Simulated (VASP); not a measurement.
# SnTe (Fm-3m) in VASP: vibrations by perturbation theory with LDA

Aim: the vibrations by perturbation theory of SnTe with LDA.

Program: VASP 6.6.1. These are calculated values, not measurements. Logs are shortened: lines on timing, memory, paths and dates and some standing lists are left out, and cuts for length are marked.

## 1. The cell of the first run

It takes space group Fm-3m (No. 225, cubic). Conventional cell: a = 6.236 Å, b = 6.236 Å, c = 6.236 Å, α = 90.00°, β = 90.00°, γ = 90.00°. Sn (site symmetry m-3m) has 6 Te at 3.12 Å within 4.1 Å. Within 4.1 Å of Te (site symmetry m-3m) lie 6 Sn at 3.12 Å.

## 2. Vibrations by perturbation theory, LDA

INCAR reads:

```
PREC = Accurate ; ENCUT = 500
EDIFF = 1E-8 ; ISMEAR = 0
SIGMA = 0.01 ; LREAL = False
LASPH = True ; NELM = 120
ALGO = Normal ; ISIF = 2
LWAVE = False ; LCHARG = False
IBRION = 8 ; NSW = 1
GGA_COMPAT = False
```

KPOINTS reads:

```
Automatic mesh
0
Gamma
  8 8 8
```

POSCAR reads:

```
SnTe
1.0
    0.0000000000      3.1180027078      3.1180027078
    3.1180027078      0.0000000000      3.1180027078
    3.1180027078      3.1180027078      0.0000000000
Sn Te
1 1
Direct
    0.0000000000      0.0000000000      0.0000000000
    0.5000000000      0.5000000000      0.5000000000
```

Potentials or basis: VASP PAW LDA potentials, release 64 (Sn_d, Te).

Started as:

```console
$ cat potpaw_LDA.64/Sn_d/POTCAR potpaw_LDA.64/Te/POTCAR > POTCAR
$ mpirun -np 1 vasp_std > vasp.out
```

OUTCAR:

```text
PREC = Accurate
   ENCUT = 500
   EDIFF = 1E-8
   ISMEAR = 0
   LREAL = False
   LASPH = True
   NELM = 120
   ISIF = 2
   IBRION = 8
   NSW = 1

 ion  position               nearest neighbor table
   1  0.000  0.000  0.000-   2 3.12   2 3.12   2 3.12   2 3.12   2 3.12   2 3.12
   2  0.500  0.500  0.500-   1 3.12   1 3.12   1 3.12   1 3.12   1 3.12   1 3.12

  LATTYP: Found a face centered cubic cell.
 ALAT       =     6.2360054156

  Lattice vectors:

 A1 = (   0.0000000000,   3.1180027078,   3.1180027078)
 A2 = (   3.1180027078,   0.0000000000,   3.1180027078)
 A3 = (   3.1180027078,   3.1180027078,   0.0000000000)

Analysis of symmetry for initial positions (statically):
=====================================================================
 Subroutine PRICEL returns:
 Original cell was already a primitive cell.

 Routine SETGRP: Setting up the symmetry group for a
 face centered cubic supercell.

 Subroutine GETGRP returns: Found 48 space group operations
 (whereof 48 operations were pure point group operations)
 out of a pool of 48 trial point group operations.

The static configuration has the point symmetry O_h .

Analysis of symmetry for dynamics (positions and initial velocities):
=====================================================================
 Subroutine PRICEL returns:
 Original cell was already a primitive cell.

 Routine SETGRP: Setting up the symmetry group for a
 face centered cubic supercell.

 Subroutine GETGRP returns: Found 48 space group operations
 (whereof 48 operations were pure point group operations)
 out of a pool of 48 trial point group operations.

The dynamic configuration has the point symmetry O_h .

 Subroutine INISYM returns: Found 48 space group operations
 (whereof 48 operations are pure point group operations),
 and found     1 'primitive' translations

[... 567 lines left out ...]
  Total        0.0277984      0.0277984      0.0277984      0.0000000      0.0000000      0.0000000
  in kB        0.7346325      0.7346325      0.7346325      0.0000000      0.0000000      0.0000000
  external PRESSURE =       0.7346325 kB  Pullay stress =       0.0000000 kB

 VOLUME and BASIS-vectors are now :
 -----------------------------------------------------------------------------
  energy-cutoff  :      500.00
  volume of cell :       60.63
      direct lattice vectors                 reciprocal lattice vectors
     0.000000000  3.118002708  3.118002708    -0.160359065  0.160359065  0.160359065
     3.118002708  0.000000000  3.118002708     0.160359065 -0.160359065  0.160359065
     3.118002708  3.118002708  0.000000000     0.160359065  0.160359065 -0.160359065

 POSITION                                       TOTAL-FORCE (eV/Angst)
 -----------------------------------------------------------------------------------
      0.00000      0.00000      0.00000        -0.000000      0.000000      0.000000
      3.11800      3.11800      3.11800         0.000000     -0.000000     -0.000000
 -----------------------------------------------------------------------------------
    total drift:                                0.000000     -0.000000     -0.000000

  FREE ENERGIE OF THE ION-ELECTRON SYSTEM (eV)
  ---------------------------------------------------
  free  energy   TOTEN  =        -8.8310449870 eV

  energy  without entropy=       -8.8310449870  energy(sigma->0) =       -8.83104499

[... ionic steps 2 to 3 ...]

--------------------------------------- Ionic step        4  -------------------------------------------

------------------------ aborting loop because EDIFF is reached ----------------------------------------

[... ionic steps 5 to 6 ...]

--------------------------------------- Ionic step        7  -------------------------------------------

 Free energy of the ion-electron system (eV)
  ---------------------------------------------------
  ---------------------------------------------------
  free energy    TOTEN  =        -0.04881257 eV

  energy without entropy =       -0.04881257

------------------------ aborting loop because EDIFF is reached ----------------------------------------

 INTERNAL STRAIN TENSOR  FOR ION    2  DIRECTION 1   (eV/Angst):
 -----------------------------------------------------------------------------
    -0.00905 -0.00000  0.00000
    -0.00000  0.01019  0.00000
     0.00000  0.00000  0.01019

 INTERNAL STRAIN TENSOR FOR ION    2 for displacements in x,y,z  (eV/Angst):
          X           Y           Z          XY          YZ          ZX
  --------------------------------------------------------------------------------
  x     0.00000     0.00000     0.00000     0.00000     0.00000     0.00000
  y     0.00000     0.00000     0.00000     0.00000     0.00000     0.00000
  z     0.00000     0.00000     0.00000     0.00000     0.00000     0.00000

 SECOND DERIVATIVES (NOT SYMMETRIZED)
 ------------------------------------
               1X          1Y          1Z          2X          2Y          2Z
  1X    -0.008296    0.000000    0.000000    0.008296    0.000000    0.000000
  1Y     0.000000   -0.008296    0.000000    0.000000    0.008296    0.000000
  1Z     0.000000    0.000000   -0.008296    0.000000    0.000000    0.008296
  2X    -0.012807    0.000000    0.000000    0.012807    0.000000    0.000000
  2Y     0.000000   -0.012807    0.000000    0.000000    0.012807    0.000000
  2Z     0.000000    0.000000   -0.012807    0.000000    0.000000    0.012807

 Eigenvectors and eigenvalues of the dynamical matrix
 ----------------------------------------------------

   1 f  =    0.132500 THz     0.832524 2PiTHz    4.419732 cm-1     0.547977 meV
             X         Y         Z           dx          dy          dz
      0.000000  0.000000  0.000000     0.000000   -0.994384    0.000000
      3.118003  3.118003  3.118003     0.000000   -0.105828    0.000000
[... 21 lines left out ...]
   6 f/i=    0.158135 THz     0.993593 2PiTHz    5.274826 cm-1     0.653995 meV
             X         Y         Z           dx          dy          dz
      0.000000  0.000000  0.000000    -0.105828    0.000000    0.000000
      3.118003  3.118003  3.118003     0.994384    0.000000    0.000000

--------------------------------------------------------------------------------------------------------

 ELASTIC MODULI CONTR FROM IONIC RELAXATION (kBar)
 Direction    XX          YY          ZZ          XY          YZ          ZX
 --------------------------------------------------------------------------------
 XX           0.0000      0.0000      0.0000      0.0000      0.0000      0.0000
 YY           0.0000      0.0000      0.0000      0.0000      0.0000      0.0000
 ZZ           0.0000      0.0000      0.0000      0.0000      0.0000      0.0000
 XY           0.0000      0.0000      0.0000      0.0000      0.0000      0.0000
 YZ           0.0000      0.0000      0.0000      0.0000      0.0000      0.0000
 ZX           0.0000      0.0000      0.0000      0.0000      0.0000      0.0000
 --------------------------------------------------------------------------------
```

OSZICAR:

```text
N       E                     dE             d eps       ncg     rms          rms(c)
DAV:   1     0.122330178613E+03    0.12233E+03   -0.96201E+03   830   0.165E+03
DAV:   2     0.163382297583E+01   -0.12070E+03   -0.11848E+03   854   0.370E+02
DAV:   3    -0.861716344109E+01   -0.10251E+02   -0.10071E+02  1064   0.971E+01
DAV:   4    -0.887780867215E+01   -0.26065E+00   -0.26059E+00   920   0.173E+01
[... 43 lines left out ...]
RMM:   8    -0.488127202736E-01   -0.20485E-06   -0.19240E-07  2926   0.173E-04    0.394E-05
RMM:   9    -0.488125151252E-01    0.20515E-06    0.47022E-07  3248   0.566E-05    0.248E-05
RMM:  10    -0.488125710733E-01   -0.55948E-07    0.11061E-07  3207   0.147E-05    0.486E-06
RMM:  11    -0.488125666646E-01    0.44088E-08    0.27680E-08  2848   0.603E-06    0.170E-06
 Linear response finished
```

stdout:

```text
POSCAR found type information on POSCAR SnTe
 POSCAR found :  2 types and       2 ions
 scaLAPACK will be used
 LDA part: xc-table for (Slater(with rela. corr.)+CA(PZ))
 , standard interpolation
 POSCAR, INCAR and KPOINTS ok, starting setup
 FFT: planning ... GRIDC
 FFT: planning ... GRID_SOFT
 FFT: planning ... GRID
 WAVECAR not read
 entering main loop
 Linear response reoptimize wavefunctions to high precision
 Linear response DOF=           2
 Linear response progress:
 first order change of Fermi-energy   0.30368E-03
 force on displaced ion       1 direction 1 :  -0.008   0.000   0.000
 Linear response progress:
 first order change of Fermi-energy  -0.23145E-03
 force on displaced ion       2 direction 1 :   0.013   0.000   0.000
 Linear response finished
```

Wall time 2.2 min (1 thread of Intel Xeon 8481C, shared host); peak memory 0.28 GiB.

Results:

| Property | Result |
| --- | --- |
| Highest phonon frequency at Γ, LO-TO splitting left out | 4 cm⁻¹ |

Phonon frequencies in cm⁻¹ (negative: imaginary):
```tsv
q point	frequencies
(0.000, 0.000, 0.000)	-5 -5 -5 4 4 4
```

Caveat: spin-orbit coupling is left out, which moves the levels of the heavy elements.
